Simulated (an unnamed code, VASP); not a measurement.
Two plane-wave programs on HfN

```
Hf N
1.0
     0.00000    2.25078    2.25078
     2.25078    0.00000    2.25078
     2.25078    2.25078    0.00000
Hf N
1 1
Direct
  0.00000 0.00000 0.00000
  0.43336 0.43336 0.37815
```

Alike in both runs: task single point; functional PBEsol; k mesh 22 × 22 × 22; occupations gaussian, width 0.15 eV; no spin polarisation.

|  | VASP | unnamed code |
| --- | --- | --- |
| version | VASP 6.6.1 | unnamed code |
| potentials or method | VASP PAW PBE potentials, release 64 (Hf_pv, N) | scalar-relativistic, plane waves, PAW |
| plane-wave cutoff (eV) | 600 | 420 |
| valence electrons in the cell | 15 | 31 |

The unnamed code gave:

- gap on the k mesh at the Fermi level (eV): none
- rms of the force components (eV/Å): 2.884

Problem. Which values does VASP return?

Solution. gap on the k mesh at the Fermi level (eV): none; rms of the force components (eV/Å): 2.951.

VASP's potentials were made for PBE, not for PBEsol. Atom by atom the forces differ by 0.067 eV/Å (rms over components). A gap of «none» marks a metal or a gap that the smearing closes. VASP's potentials hold 15 valence electrons a cell and the unnamed code's 31, so a difference there can come from the potentials and not from the codes.

Neither program's run includes spin-orbit coupling.

Cost of the runs:

|  | VASP | unnamed code |
| --- | --- | --- |
| wall time | not given | 181 s |
| run on | 1 core | 2 threads |
| processor | Intel Xeon Platinum 8275CL (Skylake/Cascade Lake) | AMD EPYC (Zen 3) |
| launch command | `mpirun -np 1 vasp_std > vasp.out` | `dft run input.yaml --threads 2 --pin off --max-ram 5120MiB --backend cpu --events-out ev --progress --plain --runs-dir out` |

Each time is that of a single run on a shared host, so it is rough. A time includes anything else that the run computed. The unnamed code was a development build. These times show the scale of the cost.
